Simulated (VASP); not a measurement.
# Li4GeN2 (R-3m) in VASP: single point with PBE

Aim: the single point of Li4GeN2 with PBE.

Everything below comes from runs of VASP 6.6.1. Logs are shortened: lines on timing, memory, paths and dates and some standing lists are left out, and cuts for length are marked.

## (1) The cell of the first run

The structure is trigonal, space group R-3m (No. 166). Conventional cell: a = 3.597 Å, b = 3.597 Å, c = 19.375 Å, α = 90.00°, β = 90.00°, γ = 120.00°. Li (site symmetry 3m) has 4 N at 2.01 to 2.18 Å and 6 Li at 2.31 to 2.48 Å within 2.7 Å. Within 2.8 Å of Li (site symmetry 3m) lie 3 N at 2.11 Å and 3 Li at 2.31 Å and 3 Ge at 2.59 Å. Within 2.6 Å of Ge (site symmetry -3m) lie 2 N at 1.89 Å and 6 Li at 2.59 Å. Within 2.5 Å of N (site symmetry 3m) lie 1 Ge at 1.89 Å and 7 Li at 2.01 to 2.18 Å.

The cell was generated, and may not be a known phase.

## (2) Single point, PBE

The input, INCAR:

```
SYSTEM = Li4GeN2
ALGO     = Normal         ! electronic algorithm
EDIFF    = 1E-6           ! SCF threshold, eV
ENCUT    = 750            ! plane-wave cutoff, eV
GGA      = PE             ! functional
GGA_COMPAT= .False.      
ISIF     = 2              ! what is computed and relaxed
ISMEAR   = 0              ! smearing method
LASPH    = .True.         ! aspherical terms in the spheres
LCHARG   = .True.         ! write CHGCAR
LELF     = .True.         ! ELF
LREAL    = .False.        ! projectors in reciprocal space
LVHAR    = .True.       
LWAVE    = .False.        ! write WAVECAR
NBANDS   = 27             ! bands
NELM     = 120            ! most SCF steps
PREC     = Accurate       ! precision mode
SIGMA    = 0.15           ! smearing width, eV
```

The input, KPOINTS:

```
k-points
0
Gamma
  3 3 3
  0 0 0
```

The input, POSCAR:

```
Li4GeN2
1.0
    1.7984590402      1.0383408110      6.4581940900
   -1.7984590402      1.0383408110      6.4581940900
    0.0000000000     -2.0766816219      6.4581940900
Li Ge N
4 1 2
Direct
    0.2014514688      0.2014514688      0.2014514688
    0.7985485312      0.7985485312      0.7985485312
    0.4128059245      0.4128059245      0.4128059245
    0.5871940755      0.5871940755      0.5871940755
    0.0000000000      0.0000000000      0.0000000000
    0.9022597691      0.9022597691      0.9022597691
    0.0977402309      0.0977402309      0.0977402309
```

Potentials or basis: VASP PAW PBE potentials, release 64 (Li_sv, Ge_d, N).

Started as:

```bash
$ cat potpaw_PBE.64/Li_sv/POTCAR potpaw_PBE.64/Ge_d/POTCAR potpaw_PBE.64/N/POTCAR > POTCAR
$ mpirun -np 1 vasp_std > vasp.out
```

OUTCAR:

```text
SYSTEM = Li4GeN2
   EDIFF = 1E-6
   ENCUT = 750
   GGA = PE
   ISIF = 2
   ISMEAR = 0
   LASPH = .True.
   LREAL = .False.
   NELM = 120
   PREC = Accurate

 ion  position               nearest neighbor table
   1  0.201  0.201  0.201-   7 2.01   6 2.18   6 2.18   6 2.18   4 2.31   4 2.31   4 2.31   2 2.48
                             2 2.48   2 2.48
   2  0.799  0.799  0.799-   6 2.01   7 2.18   7 2.18   7 2.18   3 2.31   3 2.31   3 2.31   1 2.48
                             1 2.48   1 2.48
   3  0.413  0.413  0.413-   7 2.11   7 2.11   7 2.11   2 2.31   2 2.31   2 2.31   5 2.59   5 2.59
                             5 2.59
   4  0.587  0.587  0.587-   6 2.11   6 2.11   6 2.11   1 2.31   1 2.31   1 2.31   5 2.59   5 2.59
                             5 2.59
   5  0.000  0.000  0.000-   6 1.89   7 1.89   4 2.59   3 2.59   4 2.59   4 2.59   3 2.59   3 2.59

   6  0.902  0.902  0.902-   5 1.89   2 2.01   4 2.11   4 2.11   4 2.11   1 2.18   1 2.18   1 2.18

   7  0.098  0.098  0.098-   5 1.89   1 2.01   3 2.11   3 2.11   3 2.11   2 2.18   2 2.18   2 2.18

  LATTYP: Found a trigonal (rhomboedric) cell.
 ALAT       =     6.7838689155
 COS(alpha) =     0.8594353216

  Lattice vectors:

 A1 = (   1.7984590402,   1.0383408110,   6.4581940900)
 A2 = (  -1.7984590402,   1.0383408110,   6.4581940900)
 A3 = (   0.0000000000,  -2.0766816219,   6.4581940900)

Analysis of symmetry for initial positions (statically):
=====================================================================
 Subroutine PRICEL returns:
 Original cell was already a primitive cell.

 Routine SETGRP: Setting up the symmetry group for a
 trigonal (rhombohedral) supercell.

 Subroutine GETGRP returns: Found 12 space group operations
 (whereof 12 operations were pure point group operations)
 out of a pool of 12 trial point group operations.

The static configuration has the point symmetry D_3d.

Analysis of symmetry for dynamics (positions and initial velocities):
=====================================================================
 Subroutine PRICEL returns:
 Original cell was already a primitive cell.

 Routine SETGRP: Setting up the symmetry group for a
 trigonal (rhombohedral) supercell.

 Subroutine GETGRP returns: Found 12 space group operations
 (whereof 12 operations were pure point group operations)
 out of a pool of 12 trial point group operations.

The dynamic configuration has the point symmetry D_3d.

 Subroutine INISYM returns: Found 12 space group operations
 (whereof 12 operations are pure point group operations),
 and found     1 'primitive' translations
[... 91 lines left out ...]
   NFREE  =      0    steps in history (QN), initial steepest desc. (CG)
   ISIF   =      2    stress and relaxation
   ISYM   =      2    0-nonsym 1-usesym 2-fastsym
   POTIM  = 0.5000    time-step for ionic-motion
   TEBEG  =    0.0;   TEEND  =   0.0 temperature during run
   PSTRESS=    0.0 pullay stress
   NELECT =      36.0000    total number of electrons
   NUPDOWN=      -1.0000    fix difference up-down
   EMIN   =  10.00;   EMAX   =-10.00  energy-range for DOS
   EFERMI =   0.00;   METHOD = LEGACY
   ISMEAR =     0;   SIGMA  =   0.15  broadening in eV -4-tet -1-fermi 0-gaus
   EFERMI_NEDOS =   21; number of points for ismear=-14 and -15
   IALGO  =     38    algorithm
   IMIX   =      4    mixing-type and parameters
     AMIX     =   0.40;   BMIX     =  1.00
     AMIX_MAG =   1.60;   BMIX_MAG =  1.00
  volume/ion in A,a.u.               =      10.34        69.76
  Fermi-wavevector in a.u.,A,eV,Ry     =   1.297203  2.451359 22.895020  1.682737
  Thomas-Fermi vector in A             =   2.428611
   LORBIT       =      0    0 simple, 1 ext, 2 COOP (PROOUT), +10 PAW based schemes
   GGA     = PE    functional components
   LHFCALC =     F    Hartree Fock is set to
   AEXX    =    0.0000 exact exchange contribution
   IVDW    =     0    specifies the selected vdW correction
   LEPSILON=     F    determine dielectric tensor
   LRPA    =     F    only Hartree local field effects (RPA)
 non-spin polarized calculation
 Gauss-broadening in eV      SIGMA  =   0.15
  energy-cutoff  :      750.00
  volume of cell :       72.36
 maximum number of plane-waves:      3382
 NGX is ok and might be reduce to    64
   NGX = 31   NGY = 31   NGZ = 31

 number of electron      35.9999998 magnetization

 Free energy of the ion-electron system (eV)
  ---------------------------------------------------
  ext. energy  EPLUGINS =         0.00000000
  ---------------------------------------------------
  free energy    TOTEN  =       -30.69930417 eV

  energy without entropy =      -30.69175754  energy(sigma->0) =      -30.69553085

 E-fermi :   4.3684     XC(G=0): -10.0380

 val. band max:        4.1759326830   @ k =   0.3333   0.3333   0.0000
 cond. band min:       4.5591213819   @ k =  -0.3333   0.3333   0.0000
 fundamental gap:      0.3831886989
 Fermi energy:         4.3683852454

 k-point     1 :       0.0000    0.0000    0.0000
  band No.  band energies     occupation
      1     -41.1528      2.00000
      2     -41.1052      2.00000
      3     -40.9862      2.00000
      4     -40.9436      2.00000
      5     -20.5850      2.00000
      6     -20.5850      2.00000
[... 169 lines left out ...]
     26      13.2194      0.00000
     27      14.4217      0.00000

------------------------ aborting loop because EDIFF is reached ----------------------------------------

  FORCE on cell =-STRESS in cart. coord.  units (eV):
  Direction    XX          YY          ZZ          XY          YZ          ZX
  --------------------------------------------------------------------------------------
  -------------------------------------------------------------------------------------
  Total       -0.2276956     -0.2276956     -0.3602744      0.0000000     -0.0000000      0.0000000
  in kB       -5.0415312     -5.0415312     -7.9770287      0.0000000     -0.0000000      0.0000000
  external PRESSURE =      -6.0200304 kB  Pullay stress =       0.0000000 kB

 VOLUME and BASIS-vectors are now :
 -----------------------------------------------------------------------------
  energy-cutoff  :      750.00
  volume of cell :       72.36
      direct lattice vectors                 reciprocal lattice vectors
     1.798459040  1.038340811  6.458194090     0.278015784  0.160512488  0.051614016
    -1.798459040  1.038340811  6.458194090    -0.278015784  0.160512488  0.051614016
     0.000000000 -2.076681622  6.458194090     0.000000000 -0.321024975  0.051614016

 POSITION                                       TOTAL-FORCE (eV/Angst)
 -----------------------------------------------------------------------------------
      0.00000      0.00000      3.90304         0.000000     -0.000000     -0.007190
      0.00000      0.00000     15.47154         0.000000      0.000000      0.007190
      0.00000      0.00000      7.99794         0.000000     -0.000000     -0.002377
      0.00000      0.00000     11.37664         0.000000      0.000000      0.002377
      0.00000      0.00000      0.00000         0.000000     -0.000000      0.000000
      0.00000      0.00000     17.48091         0.000000      0.000000      0.021999
      0.00000      0.00000      1.89368         0.000000     -0.000000     -0.021999
 -----------------------------------------------------------------------------------
    total drift:                               -0.000000      0.000000     -0.000000

  FREE ENERGIE OF THE ION-ELECTRON SYSTEM (eV)
  ---------------------------------------------------
  free  energy   TOTEN  =       -30.6993041700 eV

  energy  without entropy=      -30.6917575365  energy(sigma->0) =      -30.69553085
```

Run time: 89 s. Hardware: 1 thread of Intel Xeon 8481C, shared host; peak memory 0.51 GiB.

Results:

| Property | Result |
| --- | --- |
| Free energy | -30.6993 eV |
| Pressure | -0.6 GPa |
| Largest force | 0.022 eV/Å |
| Band gap on the k mesh | 0.38 eV (least direct gap 0.61 eV) |

Forces in eV/Å, atoms in the order of the input:
```
Li   0.000  0.000 -0.007
Li   0.000  0.000  0.007
Li   0.000  0.000 -0.002
Li   0.000  0.000  0.002
Ge   0.000  0.000  0.000
N    0.000  0.000  0.022
N    0.000  0.000 -0.022
```

Caveat: the k points lie up to 0.68 Å⁻¹ apart. A k mesh can miss the band edges.
